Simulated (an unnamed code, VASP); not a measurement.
# TiTe in VASP and in the unnamed code

Contents of INCAR:

```
  PREC = Accurate
  ENCUT = 500
  EDIFF = 1E-6
  ISMEAR = -1
  SIGMA = 0.05
  LREAL = False
  LASPH = True
  NELM = 120
  ALGO = Normal
  ISIF = 2
  LWAVE = False
  LCHARG = False
  GGA = PE
  NBANDS = 16
  GGA_COMPAT = False
```

Contents of KPOINTS:

```
regular mesh
0
Gamma
  7 7 7
```

Contents of POSCAR:

```
TiTe
1.0
    3.6067226332      0.0000000000      0.0000000000
    0.0000000000      3.6067226332      0.0000000000
    0.0000000000      0.0000000000      3.6067226332
Ti Te
1 1
Direct
    0.0000000000      0.0000000000      0.0000000000
    0.5000000000      0.5000000000      0.5000000000
```

File input.yaml:

```yaml
crystal:
  lattice:
    - [3.6067226332, 0.0, 0.0]
    - [0.0, 3.6067226332, 0.0]
    - [0.0, 0.0, 3.6067226332]
  atoms:
    - { symbol: Ti, position: [0.0, 0.0, 0.0] }
    - { symbol: Te, position: [0.5, 0.5, 0.5] }
kpoints:
  mp_grid: { grid: [7, 7, 7] }
scf:
  occupations: { method: fermi_dirac, width: 0.05 }
hamiltonian:
  xc: pbe
  pseudopotentials: { kind: all_electron, lapw: { basis_error: 0.0005 } }
output:
  forces: true
  stress: true
  eigenvalues: true
```

Change from the starting cell: volume scaled by 0.98.

Alike in both runs: task single point; functional PBE; k mesh 7 × 7 × 7; occupations fermi-dirac, width 0.05 eV; no spin polarisation.

|  | VASP | unnamed code |
| --- | --- | --- |
| version | VASP 6.6.1 | unnamed code |
| potentials or method | VASP PAW PBE potentials, release 64 (Ti_sv, Te), cutoff 500 eV | all-electron LAPW, scalar-relativistic |

|  | VASP | unnamed code | unnamed code less VASP |
| --- | --- | --- | --- |
| gap on the k mesh at the Fermi level (eV) | none | none | - |
| pressure (GPa) | -10.2 | -10.2 | -0.03 |

A gap of «none» marks a metal or a gap that the smearing closes. The unnamed code ran all-electron here, and VASP with PAW potentials.

Spin-orbit coupling is off throughout.

Cost of the runs:

|  | VASP | unnamed code |
| --- | --- | --- |
| wall time | not given | 10 s |
| run on | 1 core | 1 thread |
| processor | Intel Xeon Platinum 8259CL (Skylake/Cascade Lake) | Arm Neoverse N1 |
| launch command | `mpirun -np 1 vasp_std > vasp.out` | `dft run input.yaml --threads 1 --pin off --max-ram 3072MiB --backend cpu --events-out ev --progress --plain --runs-dir out` |

Each time is that of a single run on a shared host, so it is rough. A time includes anything else that the run computed. The unnamed code was a development build. These times show the scale of the cost.
